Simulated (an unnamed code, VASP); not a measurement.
# Two plane-wave programs on BN

```xyz
4
Lattice="2.5821 0.0000 0.0000 -1.2911 2.2362 0.0000 0.0000 0.0000 4.2077" Properties=species:S:1:pos:R:3 pbc="T T T"
B     1.2911    0.7454    4.2069
B     0.0000    1.4908    2.1030
N     1.2911    0.7454    2.6307
N     0.0000    1.4908    0.5268
```

Change from the starting cell: strain +0.015 along x and y, +0.000 along z, atoms carried along.

Alike in both runs: task single point; functional r2SCAN; k mesh 12 × 12 × 6; occupations gaussian, width 0.05 eV; no spin polarisation.

```csv
,VASP,unnamed code
version,VASP 6.6.1,unnamed code
potentials or method,"VASP PAW PBE potentials, release 64 (B_h, N_h)","scalar-relativistic, plane waves, PAW"
plane-wave cutoff (eV),1460,500
valence electrons in the cell,16,16
```

|  | VASP | unnamed code | unnamed code less VASP |
| --- | --- | --- | --- |
| gap on the k mesh at the Fermi level (eV) | 5.82 | 5.84 | +0.016 |
| least direct gap on the mesh (eV) | 8.73 | 8.74 | +0.007 |
| pressure (GPa) | -11.3 | -10.9 | +0.41 |
| traceless stress, the component that is largest in VASP (GPa) | 9.23 | 9.20 | -0.032 |
| rms of the force components (eV/Å) | 0.003 | 0.003 | +0.0007 |

VASP's potentials were made for PBE, not for r2SCAN. Atom by atom the forces differ by 0.001 eV/Å (rms over components). The functional is the same, so the differences come from potentials, cutoffs and numerics.

How long it took:

|  | VASP | unnamed code |
| --- | --- | --- |
| wall time | not given | 1.2 s |
| run on | 1 core | 2 threads |
| processor | AMD EPYC 7R13 (Zen 3) | Intel Xeon 6975P-C (Granite Rapids) |
| launch command | `mpirun -np 1 vasp_std > vasp.out` | `dft run input.yaml --threads 2 --pin off --max-ram 5120MiB --backend cpu --events-out ev --progress --plain --runs-dir out` |

Each run was timed once on a host shared with other jobs, which can slow it. A run may also have computed things that aren't shown. The unnamed code was a development build. These times show the scale of the cost.
